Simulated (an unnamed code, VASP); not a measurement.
## Sn2H3Br: VASP beside the unnamed code

```xyz
6
Lattice="0.0000 4.4639 4.4058 2.5687 0.0000 4.4058 2.5687 4.4639 0.0000" Properties=species:S:1:pos:R:3 pbc="T T T"
Sn    1.2843    2.2320    2.2154
Sn    3.8530    6.6959    6.6212
H     2.5687    4.4639    7.3597
H     2.5687    5.9451    4.4174
H     2.5687    2.9827    4.4174
Br    2.5687    4.4639    1.4034
```

Change from the starting cell: species swapped into the CrFe3B2 type (Fmm2, No. 42).

Alike in both runs: task relaxation of cell and atoms; functional PBE; k mesh 3 × 3 × 3; occupations gaussian, width 0.15 eV; no spin polarisation.

```csv
,VASP,unnamed code
version,VASP 6.6.1,unnamed code
potentials or method,"VASP PAW PBE potentials, release 64 (Sn_d, H, Br), cutoff 600 eV","scalar-relativistic, plane waves, PAW"
valence electrons in the cell,38,38
```

```tsv
	VASP	unnamed code	unnamed code less VASP
gap on the k mesh at the Fermi level, each at its own relaxed structure (eV)	0.55	0.46	-0.088
relaxed volume (Å³/atom)	24.27	21.05	-3.215
relaxed length of the cell vector where the two differ most in proportion (Å)	7.053	6.457	-0.5962
```

One of these differences is far larger than is usual between the two programs; its cause wasn't traced.

The k mesh is coarse, so the values compare programs but aren't converged. Noted on VASP's run: the volume moved by over 15 %.

How long it took:

|  | VASP | unnamed code |
| --- | --- | --- |
| wall time | not given | 80 s |
| run on | 1 core | 1 thread |
| processor | Intel Xeon Platinum 8259CL (Skylake/Cascade Lake) | Intel Xeon at 2.5 GHz (Skylake/Cascade Lake) |
| launch command | `mpirun -np 1 vasp_std > vasp.out` | `dft run input.yaml --threads 1 --pin off --max-ram 2560MiB --backend cpu --events-out ev --progress --plain --runs-dir out` |

Each time is that of a single run on a host shared with other jobs, which can slow it. The unnamed code's time covers its whole relaxation, of 14 steps. The unnamed code was a development build.
